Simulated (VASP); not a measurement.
Input of a VASP 6.6.1 run:

File INCAR:

```
ALGO = Normal
EDIFF = 1E-6
ENCUT = 520
GGA = PE
ISIF = 2
ISMEAR = -1
LASPH = T
LCHARG = F
LREAL = F
LWAVE = F
NBANDS = 36
NELM = 60
PREC = Accurate
SIGMA = 0.02
```

The input KPOINTS:

```
k-points
0
Gamma
  6 6 6
```

POSCAR

```
In3Sb2As
1.0
   -2.3407599991      2.3407599991      9.9111955059
    2.3407599991     -2.3407599991      9.9111955059
    2.3407599991      2.3407599991     -9.9111955059
As In Sb
1 3 2
Direct
    0.0000000000      0.0000000000      0.0000000000
    0.5760436367      0.0760436367      0.5000000000
    0.2500000000      0.7500000000      0.5000000000
    0.9239563633      0.4239563633      0.5000000000
    0.6630647924      0.6630647924      0.0000000000
    0.3369352076      0.3369352076      0.0000000000
```

Potentials or basis: VASP PAW PBE potentials, release 64 (As, In_d, Sb).

Run with:

```sh
$ cat potpaw_PBE.64/As/POTCAR potpaw_PBE.64/In_d/POTCAR potpaw_PBE.64/Sb/POTCAR > POTCAR
$ mpirun -np 1 vasp_std > vasp.out
```

**Question.** What does it give for the largest force?

**Answer.** 0.032 eV/Å.

**Question.** Estimate the pressure.

**Answer.** -2.0 GPa.

Stress tensor (GPa, compression positive):
```
-2.02  0.00  0.00
 0.00 -2.02  0.00
 0.00  0.00 -2.10
```

The PBE single point behind this (6 atoms in its input) took 8.7 min (wall time) on one MPI rank of Intel Xeon 6975P-C (Granite Rapids). The host was shared with other jobs, which can slow a run.
